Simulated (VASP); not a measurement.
A run of VASP 6.6.1:

The input INCAR:

```
SYSTEM = TiB2
PREC = Accurate
ENCUT = 500
EDIFF = 1E-6
ISMEAR = 0
SIGMA = 0.1
LREAL = .FALSE.
LASPH = .TRUE.
NELM = 120
ALGO = Normal
ISIF = 2
LWAVE = .FALSE.
LCHARG = .FALSE.
GGA = PE
NBANDS = 27
GGA_COMPAT = .FALSE.
```

File KPOINTS:

```
regular mesh
0
G
  6 6 6
  0 0 0
```

The input POSCAR:

```
TiB2
1.0
    4.1360002622      0.0000000000      0.0000000000
    0.0000000000      4.1360002622      0.0000000000
    0.0000000000      0.0000000000      4.3212794158
Ti B
2 4
Direct
    0.0000000000      0.0000000000      0.0000000000
    0.5000000000      0.5000000000      0.5000000000
    0.3678819549      0.3678819549      0.0000000000
    0.1321180451      0.8678819549      0.5000000000
    0.6321180451      0.6321180451      0.0000000000
    0.8678819549      0.1321180451      0.5000000000
```

Potentials or basis: VASP PAW PBE potentials, release 64 (Ti_sv, B).

Launch:

```console
$ cat potpaw_PBE.64/Ti_sv/POTCAR potpaw_PBE.64/B/POTCAR > POTCAR
$ mpirun -np 1 vasp_std > vasp.out
```

Hardware: 1 thread of Intel Xeon 8481C, with other jobs on the host.

Task: Estimate the wall time of this run.

Result: It took 67 s on 1 thread of Intel Xeon 8481C, with other jobs on the host, peak memory 0.21 GiB. Counts: scf iterations 14, k points 40.
